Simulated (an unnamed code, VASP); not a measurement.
## P: VASP beside the unnamed code

```
P
1.0
     4.70623   -4.18311    0.00407
     4.70623    4.18311    0.00407
    -0.01865    0.00000    5.69602
P
8
Direct
  0.84455 0.84455 0.24978
  0.15545 0.15545 0.75022
  0.71471 0.71471 0.57254
  0.28529 0.28529 0.42746
  0.52011 0.77540 0.25076
  0.22460 0.47989 0.74924
  0.47989 0.22460 0.74924
  0.77540 0.52011 0.25076
```

Change from the starting cell: strain -0.025 along x and y, +0.025 along z, atoms carried along.

Alike in both runs: task single point; functional r2SCAN; k mesh 4 × 4 × 4; occupations gaussian, width 0.05 eV; no spin polarisation.

```csv
,VASP,unnamed code
version,VASP 6.6.1,unnamed code
potentials or method,"VASP PAW PBE potentials, release 64 (P)","scalar-relativistic, plane waves, PAW"
plane-wave cutoff (eV),520,500
valence electrons in the cell,40,40
```

|  | VASP | unnamed code | unnamed code less VASP |
| --- | --- | --- | --- |
| gap on the k mesh at the Fermi level (eV) | 3.29 | 3.29 | +0.005 |
| least direct gap on the mesh (eV) | 3.60 | 3.60 | +0.002 |
| pressure (GPa) | 0.9 | 1.6 | +0.69 |
| traceless stress, the component that is largest in VASP (GPa) | -3.46 | -3.55 | -0.084 |
| rms of the force components (eV/Å) | 0.546 | 0.629 | +0.0828 |

VASP's potentials were made for PBE, not for r2SCAN. Atom by atom the forces differ by 0.152 eV/Å (rms over components). With one functional, cell and mesh, what is left measures potentials, basis and numerics.

Cost of the runs:

- unnamed code: 9.3 s of wall time on 2 threads of an AMD EPYC 7R32 (Zen 2), started by `dft run input.yaml --threads 2 --pin off --max-ram 5120MiB --backend cpu --events-out ev --progress --plain --runs-dir out`.

Each run was timed once on a shared host, so it is rough. A time includes anything else that the run computed. The unnamed code was a development build. These times show the scale of the cost.
